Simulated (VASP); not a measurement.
# AlN in VASP: further runs

The runs below take AlN through single point, with PBE+D3(BJ).

Program: VASP 6.6.1. These are calculated values, not measurements. Logs are shortened: lines on timing, memory, paths and dates and some standing lists are left out, and cuts for length are marked.

## (1) The cell of the first run

The cell holds a slab with vacuum, 2 atoms: a = 3.121 Å, b = 3.121 Å, c = 28.000 Å, α = 90.00°, β = 90.00°, γ = 120.00°.

## (2) Single point, PBE+D3(BJ)

INCAR

```
PREC = Accurate
ENCUT = 520
EDIFF = 1E-6
ISMEAR = 0
SIGMA = 0.1
LREAL = F
LASPH = T
NELM = 120
ALGO = Normal
ISIF = 2
LWAVE = F
LCHARG = F
LDIPOL = T
IDIPOL = 3
DIPOL = 0.5 0.5 0.500
GGA = PE
IVDW = 12
NBANDS = 11
GGA_COMPAT = F
NELMDL = -8
```

KPOINTS

```
regular mesh
0
Gamma
  9 9 1
```

POSCAR

```
AlN
1.0
    3.1210850548      0.0000000000      0.0000000000
   -1.5605425274      2.7029389448      0.0000000000
    0.0000000000      0.0000000000     28.0000000000
Al N
1 1
Direct
    0.3333333333      0.6666666667      0.5000001203
    0.6666666667      0.3333333333      0.4999998797
```

Potentials or basis: VASP PAW PBE potentials, release 64 (Al, N).

Started as:

```console
$ cat potpaw_PBE.64/Al/POTCAR potpaw_PBE.64/N/POTCAR > POTCAR
$ mpirun -np 1 vasp_std > vasp.out
```

OUTCAR:

```text
PREC = Accurate
   ENCUT = 520
   EDIFF = 1E-6
   ISMEAR = 0
   LREAL = F
   LASPH = T
   NELM = 120
   ISIF = 2
   GGA = PE
   IVDW = 12
   NELMDL = -8
 IVDW          = 12

 ion  position               nearest neighbor table
   1  0.333  0.667  0.500-   2 1.80   2 1.80   2 1.80
   2  0.667  0.333  0.500-   1 1.80   1 1.80   1 1.80

  LATTYP: Found a hexagonal cell.
 ALAT       =     3.1210850548
 C/A-ratio  =     8.9712390109

  Lattice vectors:

 A1 = (   3.1210850548,   0.0000000000,   0.0000000000)
 A2 = (  -1.5605425274,   2.7029389448,   0.0000000000)
 A3 = (   0.0000000000,   0.0000000000,  28.0000000000)

Analysis of symmetry for initial positions (statically):
=====================================================================
 Subroutine PRICEL returns:
 Original cell was already a primitive cell.

 Routine SETGRP: Setting up the symmetry group for a
 hexagonal supercell.

 Subroutine GETGRP returns: Found 12 space group operations
 (whereof 12 operations were pure point group operations)
 out of a pool of 24 trial point group operations.

The static configuration has the point symmetry D_3h.

Analysis of symmetry for dynamics (positions and initial velocities):
=====================================================================
 Subroutine PRICEL returns:
 Original cell was already a primitive cell.

 Routine SETGRP: Setting up the symmetry group for a
 hexagonal supercell.

 Subroutine GETGRP returns: Found 12 space group operations
 (whereof 12 operations were pure point group operations)
 out of a pool of 24 trial point group operations.

The dynamic configuration has the point symmetry D_3h.

 Subroutine INISYM returns: Found 12 space group operations
 (whereof 12 operations are pure point group operations),
 and found     1 'primitive' translations

----------------------------------------------------------------------------------------

                                     Primitive cell

  volume of cell :     236.2109

  direct lattice vectors                    reciprocal lattice vectors
     3.121085055  0.000000000  0.000000000     0.320401393  0.184983831  0.000000000
    -1.560542527  2.702938945  0.000000000     0.000000000  0.369967661  0.000000000
     0.000000000  0.000000000 28.000000000     0.000000000  0.000000000  0.035714286

  length of vectors
     3.121085055  3.121085055 28.000000000     0.369967661  0.369967661  0.035714286

  position of ions in fractional coordinates (direct lattice)
     0.333333333  0.666666667  0.500000120
     0.666666667  0.333333333  0.499999880

  ion indices of the primitive-cell ions
   primitive index   ion index
                 1           1
                 2           2

----------------------------------------------------------------------------------------

 KPOINTS: regular mesh

Automatic generation of k-mesh.
 Grid dimensions read from file:
 generate k-points for:    9    9    1

 Generating k-lattice:

  Cartesian coordinates                     Fractional coordinates (reciprocal lattice)
     0.035600155  0.020553759  0.000000000     0.111111111  0.000000000  0.000000000
     0.000000000  0.041107518  0.000000000     0.000000000  0.111111111  0.000000000
     0.000000000  0.000000000  0.035714286     0.000000000  0.000000000  1.000000000

  Length of vectors
     0.041107518  0.041107518  0.035714286

  Shift w.r.t. Gamma in fractional coordinates (k-lattice)
     0.000000000  0.000000000  0.000000000

 Subroutine IBZKPT returns following result:
 ===========================================

 Found     12 irreducible k-points:

 Following reciprocal coordinates:
            Coordinates               Weight
  0.000000  0.000000  0.000000      1.000000
  0.111111  0.000000  0.000000      6.000000
  0.222222  0.000000  0.000000      6.000000
  0.333333  0.000000  0.000000      6.000000
  0.444444  0.000000  0.000000      6.000000
  0.111111  0.111111  0.000000      6.000000
  0.222222  0.111111  0.000000     12.000000
  0.333333  0.111111  0.000000     12.000000
  0.444444  0.111111  0.000000      6.000000
  0.222222  0.222222  0.000000      6.000000
  0.333333  0.222222  0.000000     12.000000
  0.333333  0.333333  0.000000      2.000000
   k-points           NKPTS =     12   k-points in BZ     NKDIM =     12   number of bands    NBANDS=     11
   number of dos      NEDOS =    301   number of ions     NIONS =      2
   total plane-waves  NPLWV = 120960
   dimension x,y,z NGX =    24 NGY =   24 NGZ =  210
   dimension x,y,z NGXF=    48 NGYF=   48 NGZF=  420
   ions per type =               1   1
   NGX,Y,Z   is equivalent  to a cutoff of  12.78, 12.78, 12.47 a.u.
   NGXF,Y,Z  is equivalent  to a cutoff of  25.57, 25.57, 24.94 a.u.
 SYSTEM =  unknown system
   PREC   = accura    normal or accurate (medium, high low for compatibility)
   ISTART =      0    job   : 0-new  1-cont  2-samecut
   ICHARG =      2    charge: 1-file 2-atom 10-const
   ISPIN  =      1    spin polarized calculation?
   LNONCOLLINEAR =      F non collinear calculations
   LSORBIT =      F    spin-orbit coupling
   LASPH  =      T    aspherical Exc in radial PAW
   ENCUT  =  520.0 eV  38.22 Ry    6.18 a.u.   5.80  5.80 52.06*2*pi/ulx,y,z
   NELM   =    120;   NELMIN=  2; NELMDL= -8     # of ELM steps
   EDIFF  = 0.1E-05   stopping-criterion for ELM
   LREAL  =      F    real-space projection
   EDIFFG = 0.1E-04   stopping-criterion for IOM
   NSW    =      0    number of steps for IOM
   IBRION =     -1    ionic relax: 0-MD 1-quasi-New 2-CG
   NFREE  =      0    steps in history (QN), initial steepest desc. (CG)
   ISIF   =      2    stress and relaxation
   ISYM   =      2    0-nonsym 1-usesym 2-fastsym
   POTIM  = 0.5000    time-step for ionic-motion
   TEBEG  =    0.0;   TEEND  =   0.0 temperature during run
   PSTRESS=    0.0 pullay stress
   NELECT =       8.0000    total number of electrons
   NUPDOWN=      -1.0000    fix difference up-down
   EMIN   =  10.00;   EMAX   =-10.00  energy-range for DOS
   EFERMI =   0.00;   METHOD = LEGACY
   ISMEAR =     0;   SIGMA  =   0.10  broadening in eV -4-tet -1-fermi 0-gaus
   EFERMI_NEDOS =   21; number of points for ismear=-14 and -15
   IALGO  =     38    algorithm
   IMIX   =      4    mixing-type and parameters
     AMIX     =   0.40;   BMIX     =  1.00
     AMIX_MAG =   1.60;   BMIX_MAG =  1.00
  volume/ion in A,a.u.               =     118.11       797.01
  Fermi-wavevector in a.u.,A,eV,Ry     =   0.529669  1.000930  3.817110  0.280550
  Thomas-Fermi vector in A             =   1.551874
   LORBIT       =      0    0 simple, 1 ext, 2 COOP (PROOUT), +10 PAW based schemes
   GGA     = PE    functional components
   LHFCALC =     F    Hartree Fock is set to
   AEXX    =    0.0000 exact exchange contribution
   IVDW    =    12    specifies the selected vdW correction
   LEPSILON=     F    determine dielectric tensor
   LRPA    =     F    only Hartree local field effects (RPA)
 non-spin polarized calculation
 Gauss-broadening in eV      SIGMA  =   0.10
  energy-cutoff  :      520.00
  volume of cell :      236.21
 maximum number of plane-waves:      6396
 NGX is ok and might be reduce to    24
   NGX = 11   NGY = 11   NGZ =105

 dipolmoment           0.000000      0.000000     -0.000000 electrons x Angstroem

 number of electron       7.9999998 magnetization

 dipolmoment           0.000000      0.000000      0.000006 electrons x Angstroem

 Free energy of the ion-electron system (eV)
  ---------------------------------------------------
  ext. energy  EPLUGINS =         0.00000000
  ---------------------------------------------------
  free energy    TOTEN  =       -13.86842159 eV

  energy without entropy =      -13.86842159  energy(sigma->0) =      -13.86842159

 E-fermi :  -3.8580     XC(G=0):  -1.5109

 val. band max:       -4.3096518639   @ k =   0.3333   0.3333   0.0000
 cond. band min:      -1.3876175970   @ k =   0.0000   0.0000   0.0000
 fundamental gap:      2.9220342669
 Fermi energy:        -3.8580160668

 k-point     1 :       0.0000    0.0000    0.0000
  band No.  band energies     occupation
      1     -18.0077      2.00000
      2      -6.5771      2.00000
      3      -5.0192      2.00000
      4      -5.0192      2.00000
      5      -1.3876      0.00000
      6       0.5590      0.00000
      7       0.9852      0.00000
      8       1.3364      0.00000
      9       1.3655      0.00000
     10       2.1959      0.00000
     11       2.2773      0.00000

 k-point     2 :       0.1111    0.0000    0.0000
  band No.  band energies     occupation
      1     -17.8756      2.00000
      2      -6.4084      2.00000
      3      -5.6622      2.00000
      4      -5.1163      2.00000
      5      -0.9546      0.00000
      6       0.7591      0.00000
      7       1.2467      0.00000
      8       1.6028      0.00000
      9       1.6202      0.00000
     10       2.4850      0.00000
     11       2.4879      0.00000

 k-point     3 :       0.2222    0.0000    0.0000
  band No.  band energies     occupation
      1     -17.5130      2.00000
      2      -6.9665      2.00000
      3      -5.9313      2.00000
      4      -5.3476      2.00000
      5      -0.0450      0.00000
      6       1.2567      0.00000
      7       2.0148      0.00000
      8       2.2955      0.00000
      9       2.4066      0.00000
     10       3.0504      0.00000
     11       3.2729      0.00000

 k-point     4 :       0.3333    0.0000    0.0000
  band No.  band energies     occupation
      1     -17.0353      2.00000
      2      -8.2391      2.00000
      3      -5.5891      2.00000
      4      -5.2606      2.00000
      5       1.0261      0.00000
      6       1.4834      0.00000
      7       3.2364      0.00000
      8       3.3786      0.00000
      9       3.4810      0.00000
     10       3.9521      0.00000
     11       4.0928      0.00000

 k-point     5 :       0.4444    0.0000    0.0000
  band No.  band energies     occupation
      1     -16.6688      2.00000
      2      -9.0399      2.00000
      3      -5.7364      2.00000
      4      -4.6941      2.00000
      5       1.1029      0.00000
      6       1.7751      0.00000
      7       3.8537      0.00000
      8       4.8051      0.00000
      9       5.0623      0.00000
     10       5.3898      0.00000
     11       5.4508      0.00000

 k-point     6 :       0.1111    0.1111    0.0000
  band No.  band energies     occupation
      1     -17.6278      2.00000
      2      -6.5439      2.00000
      3      -6.0848      2.00000
      4      -5.3603      2.00000
      5      -0.2966      0.00000
      6       1.1145      0.00000
      7       1.7616      0.00000
      8       2.0689      0.00000
      9       2.1596      0.00000
     10       2.8736      0.00000
     11       3.0393      0.00000

 k-point     7 :       0.2222    0.1111    0.0000
  band No.  band energies     occupation
      1     -17.2031      2.00000
      2      -7.6843      2.00000
      3      -5.7609      2.00000
      4      -5.5041      2.00000
      5       0.7316      0.00000
      6       1.5264      0.00000
      7       2.7771      0.00000
      8       2.9614      0.00000
      9       3.1658      0.00000
     10       3.5905      0.00000
     11       4.0079      0.00000

 k-point     8 :       0.3333    0.1111    0.0000
  band No.  band energies     occupation
      1     -16.7672      2.00000
      2      -8.6382      2.00000
      3      -6.0863      2.00000
      4      -4.8574      2.00000
      5       1.3944      0.00000
      6       1.8542      0.00000
      7       3.9009      0.00000
      8       4.2455      0.00000
      9       4.3376      0.00000
     10       4.8024      0.00000
     11       4.8149      0.00000

 k-point     9 :       0.4444    0.1111    0.0000
  band No.  band energies     occupation
      1     -16.5725      2.00000
      2      -9.0192      2.00000
      3      -6.2074      2.00000
      4      -4.5427      2.00000
      5       1.1485      0.00000
      6       2.3637      0.00000
      7       4.1374      0.00000
      8       5.1746      0.00000
      9       5.7886      0.00000
     10       6.3160      0.00000
     11       6.3251      0.00000

 k-point    10 :       0.2222    0.2222    0.0000
  band No.  band energies     occupation
      1     -16.8090      2.00000
      2      -8.2744      2.00000
      3      -6.5152      2.00000
      4      -4.9272      2.00000
      5       1.5918      0.00000
      6       1.9192      0.00000
      7       4.0420      0.00000
      8       4.0721      0.00000
      9       4.3885      0.00000
     10       4.6152      0.00000
     11       4.6377      0.00000

 k-point    11 :       0.3333    0.2222    0.0000
  band No.  band energies     occupation
      1     -16.5205      2.00000
      2      -8.5975      2.00000
      3      -7.0783      2.00000
      4      -4.4705      2.00000
      5       1.5104      0.00000
      6       3.1139      0.00000
      7       4.4540      0.00000
      8       4.6793      0.00000
      9       5.7859      0.00000
     10       5.8480      0.00000
     11       6.0535      0.00000

 k-point    12 :       0.3333    0.3333    0.0000
  band No.  band energies     occupation
      1     -16.4203      2.00000
      2      -8.1452      2.00000
      3      -7.9224      2.00000
      4      -4.3097      2.00000
      5       1.7274      0.00000
      6       3.8095      0.00000
      7       4.0045      0.00000
      8       4.8674      0.00000
      9       6.3416      0.00000
     10       7.1851      0.00000
     11       7.6541      0.00000

------------------------ aborting loop because EDIFF is reached ----------------------------------------

 vacuum level on the upper side and lower side of the slab       (xc-potential included)        -0.010        -0.010

 Edisp (eV)   -0.18495

 E8    (eV) :    -0.0761

  FORCE on cell =-STRESS in cart. coord.  units (eV):
  Direction    XX          YY          ZZ          XY          YZ          ZX
  --------------------------------------------------------------------------------------
  -------------------------------------------------------------------------------------
  Total      -0.01539    -0.01539    -0.01151     0.00000    -0.00000     0.00000
  in kB      -0.10437    -0.10437    -0.07809     0.00000    -0.00000     0.00000
  external pressure =       -0.10 kB  Pullay stress =        0.00 kB

 VOLUME and BASIS-vectors are now :
 -----------------------------------------------------------------------------
  energy-cutoff  :      520.00
  volume of cell :      236.21
      direct lattice vectors                 reciprocal lattice vectors
     3.121085055  0.000000000  0.000000000     0.320401393  0.184983831  0.000000000
    -1.560542527  2.702938945  0.000000000     0.000000000  0.369967661  0.000000000
     0.000000000  0.000000000 28.000000000     0.000000000  0.000000000  0.035714286

 POSITION                                       TOTAL-FORCE (eV/Angst)
 -----------------------------------------------------------------------------------
     -0.00000      1.80196     14.00000        -0.000000      0.000000      0.000000
      1.56054      0.90098     14.00000         0.000000      0.000000      0.000000
 -----------------------------------------------------------------------------------
    total drift:                               -0.000001      0.000000      0.002749

  FREE ENERGIE OF THE ION-ELECTRON SYSTEM (eV)
  ---------------------------------------------------
  free  energy   TOTEN  =       -14.0533681617 eV

  energy  without entropy=      -14.0533681617  energy(sigma->0) =      -14.05336816

 vacuum level on the upper side and lower side of the slab         0.996         0.996
```

It took 40 s on 1 thread of Intel Xeon 8481C, shared host; peak memory 0.34 GiB.

What came out:

```yaml
Free_energy: -14.0534 eV
Band_gap_on_the_k_mesh: 2.92 eV (least direct gap 3.63 eV)
Dispersion_energy_per_atom: -0.092 eV
```

## (3) Single point, PBE+D3(BJ)

Edit INCAR of step 2 so:

```diff
@@ -4,3 +4,3 @@
 ISMEAR = 0
-SIGMA = 0.1
+SIGMA = 0.02
 LREAL = F
```

KPOINTS is that of step 2.

POSCAR is that of step 2.

Potentials or basis: VASP PAW PBE potentials, release 64 (Al, N).

Started as:

```console
$ cat potpaw_PBE.64/Al/POTCAR potpaw_PBE.64/N/POTCAR > POTCAR
$ mpirun -np 1 vasp_std > vasp.out
```

It used 73 s of CPU time on 1 thread of Intel Xeon 8481C (shared host).

The run converged. Its results:

| Item | Value |
| --- | --- |
| Free energy | -14.0534 eV |
| Band gap on the k mesh | 2.92 eV (least direct gap 3.63 eV) |
| Dispersion energy per atom | -0.092 eV |

Levels at points of the mesh, in eV from the valence-band top:
| k point | band 1 | band 2 | band 3 | band 4 | band 5 | band 6 | band 7 | band 8 |
| --- | --- | --- | --- | --- | --- | --- | --- | --- |
| (0.00, 0.00, 0.00) | -13.70 | -2.27 | -0.71 | -0.71 | 2.92 | 4.87 | 5.29 | 5.65 |

(Part 1 of 2 ends here.)
